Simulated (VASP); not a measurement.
Wanted: the native input for a VASP 6.6.1 run.

| Item | Value |
| --- | --- |
| Task | single point |
| Functional | LDA |
| Potentials or basis | VASP PAW LDA potentials, release 64 (Mg, Sn_d, Sb) |
| Cutoff | 600 eV |
| k mesh | 6 × 6 × 4 |
| Occupations | fermi-dirac, width 0.02 eV |
| Spin | no spin polarisation |
| Dipole correction | no |
| Further INCAR settings | ALGO = Normal; EDIFF = 1e-06; NBANDS = 21 |

The structure of MgSnSb2 lies in POSCAR:

```
MgSnSb2
1.0
    4.5744854443      0.0000000000      0.0000000000
   -2.2872427222      3.9616206040      0.0000000000
    0.0000000000      0.0000000000      7.3484365373
Mg Sn Sb
1 1 2
Direct
    0.3333333333      0.6666666667     -0.0314149725
    0.6666666667      0.3333333333      0.5230964229
    0.3333333333      0.6666666667      0.3618864173
    0.6666666667      0.3333333333      0.8964321324
```

One way to write it, as run:

INCAR

```
PREC = Accurate
ENCUT = 600
EDIFF = 1E-6
ISMEAR = -1
SIGMA = 0.02
LREAL = False
LASPH = True
NELM = 120
ALGO = Normal
ISIF = 2
LWAVE = False
LCHARG = False
GGA = CA
NBANDS = 21
GGA_COMPAT = False
```

KPOINTS

```
Automatic mesh
0
Gamma
  6 6 4
```

Potentials or basis: VASP PAW LDA potentials, release 64 (Mg, Sn_d, Sb).

Launch:

```sh
$ cat potpaw_LDA.64/Mg/POTCAR potpaw_LDA.64/Sn_d/POTCAR potpaw_LDA.64/Sb/POTCAR > POTCAR
$ mpirun -np 1 vasp_std > vasp.out
```

It gave:

```yaml
Pressure: 0.1 GPa
Largest_force: 0.031 eV/Å
Band_gap_on_the_k_mesh: zero (bands 13 and 14 overlap by 0.23 eV)
```

Caveat: spin-orbit coupling is left out, which moves the levels of the heavy elements.

Wall time 38 s on 1 thread of Intel(R) Xeon(R) 6975P-C (Granite Rapids), on a shared host, peak memory 0.3 GiB.
